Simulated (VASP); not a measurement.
Set up this calculation in VASP 6.6.1, as the native input.

* Task: single point
* Functional: PBE
* Potentials or basis: VASP PAW PBE potentials, release 64 (Ge_d, Bi_d)
* Cutoff: 410 eV
* k mesh: 1 × 1 × 1, shifted
* Occupations: fermi-dirac, width 0.01 eV
* Spin: collinear spin
* Fixed moment: 1 μB
* Dipole correction: no
* Further INCAR settings: LREAL = Auto; ALGO = Normal; EDIFF = 1e-06; NBANDS = 242

The structure of Ge30Bi (a cell with a defect) lies in POSCAR:

```
Ge30Bi
1.0
   -5.6721686400      5.6721686400      5.6721686400
    5.6721686400     -5.6721686400      5.6721686400
    5.6721686400      5.6721686400     -5.6721686400
Ge Bi
30 1
Direct
   -0.0034382700     -0.0024904894     -0.0026723435
   -0.0000752062      0.2476655508      0.7496134927
   -0.0033952436      0.4999503844      0.5010814649
   -0.0039132426      0.7479844954      0.2490869517
    0.2463273453     -0.0036790213      0.7494380021
    0.2507744403      0.2481328343      0.5007664647
    0.2483170120      0.7479793818     -0.0031456556
    0.5027232926     -0.0059014776      0.5034950929
    0.5000037676      0.2481327046      0.2515498449
    0.5003155830      0.4999515471     -0.0026358758
    0.4992092684      0.7522302100      0.7300163851
    0.7486703579     -0.0036876442      0.2470793440
    0.7488479675      0.2476699958      0.0007021293
    0.7466593385      0.4986957268      0.7474184124
    0.7292655264      0.7522286481      0.4999773540
   -0.0074343451     -0.0061890018      0.7446465855
   -0.0021502734      0.2476247933      0.4980373456
   -0.0062247357      0.4989098729      0.2509926101
   -0.0021811044      0.7475008836     -0.0014092685
    0.2493206718     -0.0060994949      0.5004641872
    0.2476980069      0.2411647403      0.2484653149
    0.2502212572      0.4988962535     -0.0054678169
    0.2518554340      0.7486829697      0.7474314764
    0.4997068921     -0.0061011632      0.2500938825
    0.4972710401      0.2476334780     -0.0013742266
    0.4990952057      0.5034210805      0.7465679257
    0.7438761624     -0.0061936645     -0.0066811711
    0.7497598155      0.2476844412      0.7505300992
    0.7458131817      0.5034183917      0.4998567359
    0.7466672055      0.7486801929      0.2526157285
    0.3105994109      0.5606172661      0.3113628654
```

The input as run:

INCAR

```
SYSTEM = Ge30Bi
ALGO = Normal
EDIFF = 1E-6
ENCUT = 410
GGA = PE
GGA_COMPAT = .False.
ISIF = 2
ISMEAR = -1
ISPIN = 2
LASPH = .True.
LCHARG = .False.
LORBIT = 11
LREAL = Auto
LWAVE = .False.
MAGMOM = 0 0.01 0.01 0.02 0.01 0 0.02 -0.03 0 0.01 0.12 0.01 0.01 -0.01 0.12 0.01 0.01 0.02 0.01 0 -0.01 0.02 0.03 0 0.01 0.02 0.01 -0.01 0.02 0.03 0.01
NBANDS = 242
NELM = 200
NUPDOWN = 1.0
PREC = Accurate
SIGMA = 0.01
```

KPOINTS

```
Automatic mesh
0
Gamma
  1 1 1
  0.25 0.25 0.25
```

Potentials or basis: VASP PAW PBE potentials, release 64 (Ge_d, Bi_d).

Run with:

```bash
$ cat potpaw_PBE.64/Ge_d/POTCAR potpaw_PBE.64/Bi_d/POTCAR > POTCAR
$ mpirun -np 1 vasp_std > vasp.out
```

It gave:

```json
{
  "Pressure": "2.5 GPa",
  "Largest force": "0.007 eV/Å",
  "Net moment": "1.00 μB per cell",
  "Site moments": "Ge -0.00, +0.01, +0.02, +0.03, -0.03, +0.14, -0.01, +0.00, +0.04 (each value once); Bi +0.02 μB",
  "Valence electrons inside the program's atomic spheres": "Ge 12.41, 12.40, 12.42, 12.29, 12.30, 12.39 (each value once); Bi 12.85"
}
```

Caveat: the k points lie up to 0.78 Å⁻¹ apart; the total moment is fixed, so each spin has its own Fermi level and the state may be an excited one.

Wall time 26 min on 1 thread of Intel Xeon 8259CL (shared host), peak memory 0.99 GiB.
